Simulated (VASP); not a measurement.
Wanted: the native input for a VASP 6.6.1 run.

| Property | Result |
| --- | --- |
| Task | relaxation of cell and atoms |
| Functional | r2SCAN |
| Potentials or basis | VASP PAW PBE potentials, release 64 (Cr_pv) |
| Cutoff | 600 eV |
| k mesh | 6 × 6 × 6 |
| Occupations | fermi-dirac, width 0.1 eV |
| Spin | no spin polarisation |
| Dipole correction | no |
| Further INCAR settings | ALGO = Normal; EDIFF = 1e-07; IBRION = 2; EDIFFG = -0.01; NSW = 80; ISIF = 3 |

The system is Cr.

```
CELL_PARAMETERS angstrom
4.57791 0.00000 0.00000
0.00000 4.57791 0.00000
0.00000 0.00000 4.57791
ATOMIC_POSITIONS crystal
Cr 0.00000 0.00000 0.00000
Cr 0.50000 0.50000 0.50000
Cr 0.25000 0.00000 0.50000
Cr 0.75000 0.00000 0.50000
Cr 0.50000 0.25000 0.00000
Cr 0.50000 0.75000 0.00000
Cr 0.00000 0.50000 0.25000
Cr 0.00000 0.50000 0.75000
```

One way to write it, as run:

POSCAR

```
Cr
1.0
    4.5779058938      0.0000000000      0.0000000000
    0.0000000000      4.5779058938      0.0000000000
    0.0000000000      0.0000000000      4.5779058938
Cr
8
Direct
    0.0000000000      0.0000000000      0.0000000000
    0.5000000000      0.5000000000      0.5000000000
    0.2500000000      0.0000000000      0.5000000000
    0.7500000000      0.0000000000      0.5000000000
    0.5000000000      0.2500000000      0.0000000000
    0.5000000000      0.7500000000      0.0000000000
    0.0000000000      0.5000000000      0.2500000000
    0.0000000000      0.5000000000      0.7500000000
```

INCAR.step1

```
PREC = Accurate ; ENCUT = 600
ISMEAR = -1 ; SIGMA = 0.1
LREAL = False ; LASPH = True
NELM = 100 ; GGA = PE
ALGO = Normal ; EDIFF = 1E-4
LWAVE = True ; LCHARG = False
```

INCAR.step2

```
PREC = Accurate ; ENCUT = 600
EDIFF = 1E-7 ; ISMEAR = -1
SIGMA = 0.1 ; LREAL = False
LASPH = True ; NELM = 100
ALGO = Normal ; ISIF = 3
LWAVE = False ; LCHARG = False
METAGGA = R2SCAN ; LMIXTAU = True
IBRION = 2 ; NSW = 80
EDIFFG = -0.01 ; ISTART = 1
```

KPOINTS

```
Automatic mesh
0
Gamma
  6 6 6
```

Potentials or basis: VASP PAW PBE potentials, release 64 (Cr_pv).

Command:

```bash
$ cat potpaw_PBE.64/Cr_pv/POTCAR > POTCAR
$ cp INCAR.step1 INCAR
$ mpirun -np 1 vasp_std > vasp.out
$ cp INCAR.step2 INCAR
$ mpirun -np 1 vasp_std > vasp.out
```

Results of the run:

* Relaxed volume: 11.49 Å³/atom
* Relaxed cell: a = 4.513 Å, b = 4.513 Å, c = 4.513 Å, α = 90.00°, β = 90.00°, γ = 90.00°
* Space group after relaxing (to 0.1 Å): Pm-3n (No. 223)
* Energy gained by relaxing: 17.4 meV/atom
* Ionic steps: 4
* Pressure after relaxing: 0.0 GPa
* Band gap on the k mesh: zero (bands 48 and 49 overlap by 0.35 eV)

Caveat: the PAW data sets were made with another functional, which shifts forces and pressure a little; the run has no spin polarisation.

Wall time 74 min on 1 thread of Oxide Virtual Turin-like Processor (shared host), peak memory 0.28 GiB.
